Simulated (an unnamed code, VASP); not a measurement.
## Two plane-wave programs on CsBr

```
CELL_PARAMETERS angstrom
4.16940 0.00000 0.00000
0.00000 4.16940 0.00000
0.00000 0.00000 4.16940
ATOMIC_POSITIONS crystal
Cs 0.04390 0.00000 0.00000
Br 0.42698 0.50000 0.50000
```

Change from the starting cell: mode 4 frozen in at -0.310 Å, equal normal strain along x, y and z -0.0167.

Alike in both runs: task single point; functional PBEsol; k mesh 6 × 6 × 6; occupations gaussian, width 0.05 eV; no spin polarisation.

|  | VASP | unnamed code |
| --- | --- | --- |
| version | VASP 6.6.1 | unnamed code |
| potentials or method | VASP PAW PBE potentials, release 64 (Cs_sv, Br), cutoff 500 eV | scalar-relativistic, plane waves, PAW |
| valence electrons in the cell | 16 | 16 |

|  | VASP | unnamed code | unnamed code less VASP |
| --- | --- | --- | --- |
| gap on the k mesh at the Fermi level (eV) | 4.61 | 4.63 | +0.019 |
| least direct gap on the mesh (eV) | 4.61 | 4.63 | +0.019 |
| pressure (GPa) | 2.5 | 2.4 | -0.11 |
| traceless stress, the component that is largest in VASP (GPa) | -0.74 | -0.72 | +0.021 |
| rms of the force components (eV/Å) | 0.355 | 0.347 | -0.0078 |

VASP's potentials were made for PBE, not for PBEsol. Atom by atom the forces differ by 0.008 eV/Å (rms over components).

Spin-orbit coupling is off throughout.

Time and hardware:

- unnamed code: 3.4 s of wall time on 1 thread of an Arm Neoverse V2, started by `dft run input.yaml --threads 1 --pin off --max-ram 2048MiB --backend cpu --events-out ev --progress --plain --runs-dir out`.

Each run was timed once on a host shared with other jobs, which can slow it. A time includes anything else that the run computed. The unnamed code was a development build. These times show the scale of the cost.
